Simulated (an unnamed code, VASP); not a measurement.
## Two plane-wave programs on GaBTe3

```xyz
5
Lattice="4.6399 0.0000 0.0000 0.0000 4.6399 0.0000 0.0000 0.0000 6.8545" Properties=species:S:1:pos:R:3 pbc="T T T"
Ga    0.0000    0.0000    6.6838
B     0.0000    0.0000    1.6150
Te    0.0000    2.3199    0.3960
Te    2.3199    0.0000    0.3960
Te    0.0000    0.0000    4.0500
```

Alike in both runs: task relaxation of cell and atoms; functional PBE; k mesh 4 × 4 × 4; occupations gaussian, width 0.1 eV; no spin polarisation.

```csv
,VASP,unnamed code
version,VASP 6.6.1,unnamed code
potentials or method,"VASP PAW PBE potentials, release 64 (Ga_d, B, Te), cutoff 600 eV","scalar-relativistic, plane waves, PAW"
valence electrons in the cell,34,64
```

```tsv
	VASP	unnamed code	unnamed code less VASP
gap on the k mesh at the Fermi level, each at its own relaxed structure (eV)	none	none	-
relaxed volume (Å³/atom)	36.34	36.54	+0.198
relaxed length of the cell vector where the two differ most in proportion (Å)	8.579	8.618	+0.0389
```

A gap of «none» marks a metal or a gap that the smearing closes. VASP's potentials hold 34 valence electrons a cell and the unnamed code's 64, so a difference there can come from the potentials and not from the codes.

Spin-orbit coupling is off throughout. Noted on VASP's run: the volume moved by over 15 %.

Run times:

- unnamed code: 133 s of wall time on 1 thread of an Intel Xeon Platinum 8488C (Sapphire Rapids), started by `dft run input.yaml --threads 1 --pin off --max-ram 2560MiB --backend cpu --events-out ev --progress --plain --runs-dir out`.

Each run was timed once on a host shared with other jobs, which can slow it. The unnamed code's time covers its whole relaxation, of 20 steps. The unnamed code was a development build.
